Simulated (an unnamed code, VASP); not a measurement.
## Two plane-wave programs on Ir

INCAR

```
SYSTEM = Ir
PREC = Accurate
ENCUT = 560
EDIFF = 1E-6
ISMEAR = -1
SIGMA = 0.05
LREAL = .False.
LASPH = .True.
NELM = 200
ALGO = Normal
ISIF = 2
LWAVE = .False.
LCHARG = .False.
MAGMOM = 0 0 0
LORBIT = 11
LSORBIT = .True.
GGA_COMPAT = .False.
LORBMOM = .True.
LMAXMIX = 4
GGA = PE
NBANDS = 28
```

The input KPOINTS:

```
Automatic mesh
0
Gamma
  12 12 12
  0 0 0
```

The input POSCAR:

```
Ir
1.0
    0.0000000000      1.9156000000      1.9156000000
    1.9156000000      0.0000000000      1.9156000000
    1.9156000000      1.9156000000      0.0000000000
Ir
1
Direct
    0.0000000000      0.0000000000      0.0000000000
```

The input input.yaml:

```yaml
crystal:
  lattice:
    - [0.0, 1.9156, 1.9156]
    - [1.9156, 0.0, 1.9156]
    - [1.9156, 1.9156, 0.0]
  atoms:
    - { symbol: Ir, position: [0.0, 0.0, 0.0] }
hamiltonian:
  xc: pbe
  pseudopotentials: { kind: paw_fr }
magnetization:
  noncollinear: true
  spin_orbit: true
kpoints:
  mp_grid: { grid: [12, 12, 12] }
  band_path:
    path:
      - [[0.0, 0.0, 0.0], [0.5, 0.0, 0.5], [0.5, 0.25, 0.75], [0.375, 0.375, 0.75], [0.0, 0.0, 0.0], [0.5, 0.5, 0.5], [0.625, 0.25, 0.625], [0.5, 0.25, 0.75], [0.5, 0.5, 0.5], [0.375, 0.375, 0.75]]
      - [[0.625, 0.25, 0.625], [0.5, 0.0, 0.5]]
    npoints: 14
scf:
  occupations: { method: fermi_dirac, width: 0.05 }
  n_extra_bands: 6
output:
  forces: true
  stress: true
  eigenvalues: true
  fatbands: false
```

Alike in both runs: functional PBE; k mesh 12 × 12 × 12; occupations fermi-dirac, width 0.05 eV; non-collinear spin, spin-orbit coupling.

```csv
,VASP,unnamed code
version,VASP 6.6.1,unnamed code
potentials or method,"VASP PAW PBE potentials, release 64 (Ir_sv_GW)",unnamed-code PAW
plane-wave cutoff (eV),560,420
valence electrons in the cell,17,17
task,single point,band structure
```

|  | VASP | unnamed code | unnamed code less VASP |
| --- | --- | --- | --- |
| pressure (GPa) | 11.1 | 11.8 | +0.64 |

With one functional, cell and mesh, what is left measures potentials, basis and numerics.

Cost of the runs:

|  | VASP | unnamed code |
| --- | --- | --- |
| wall time | not given | 4.5 s |
| run on | 1 core | 2 threads |
| processor | Intel Xeon Platinum 8488C (Sapphire Rapids) | Arm Neoverse V2 |
| launch command | `mpirun -np 1 vasp_ncl > vasp.out` | `dft run input.yaml --threads 2 --pin off --max-ram 5632MiB --backend cpu --events-out ev --progress --plain --runs-dir out` |

Each time is that of a single run on a host shared with other jobs, which can slow it. A time includes anything else that the run computed. The unnamed code was a development build. These times show the scale of the cost.
